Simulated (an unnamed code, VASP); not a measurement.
**Two plane-wave programs on AlGaN2**

```xyz
4
Lattice="3.1385 0.0000 0.0000 0.0000 3.1385 0.0000 0.0000 0.0000 4.4227" Properties=species:S:1:pos:R:3 pbc="T T T"
Al    0.0000    0.0000    0.0000
N     0.0000    1.5692    1.0574
N     1.5692    0.0000    3.3653
Ga    1.5692    1.5692    2.2114
```

Alike in both runs: task single point; functional HSE06; k mesh 4 × 4 × 4; no spin polarisation.

```csv
,VASP,unnamed code
version,VASP 6.6.1,unnamed code
potentials or method,"VASP PAW PBE potentials, release 64 (Al, N, Ga_d)","plane waves, PAW"
plane-wave cutoff (eV),520,420
occupations,"gaussian, width 0.01 eV",fixed
valence electrons in the cell,26,26
```

VASP gave:

* gap on the k mesh at the Fermi level (eV): 4.18
* pressure (GPa): -0.4
* rms of the force components (eV/Å): 0.006

**Question.** What did the unnamed code give for the same quantities?

**Answer.** gap on the k mesh at the Fermi level (eV): 4.18; pressure (GPa): -0.3; rms of the force components (eV/Å): 0.006.

The unnamed code's warnings: stress exchange threshold loose, stress scf threshold loose.

The k mesh is coarse, so the values compare programs but aren't converged.

Run times:

|  | VASP | unnamed code |
| --- | --- | --- |
| wall time | not given | 5.2 s |
| run on | 1 core | 4 threads |
| processor | AMD EPYC 7R43 (Zen 3) | not recorded |
| launch command | `mpirun -np 1 vasp_std > vasp.out` | `dft run input.yaml --threads 4 --pin off --max-ram 3686MiB --backend cpu --events-out ev --progress --plain --runs-dir out` |

Each time is that of a single run on a shared host, so it is rough. A time includes anything else that the run computed. The unnamed code was a development build. These times show the scale of the cost.
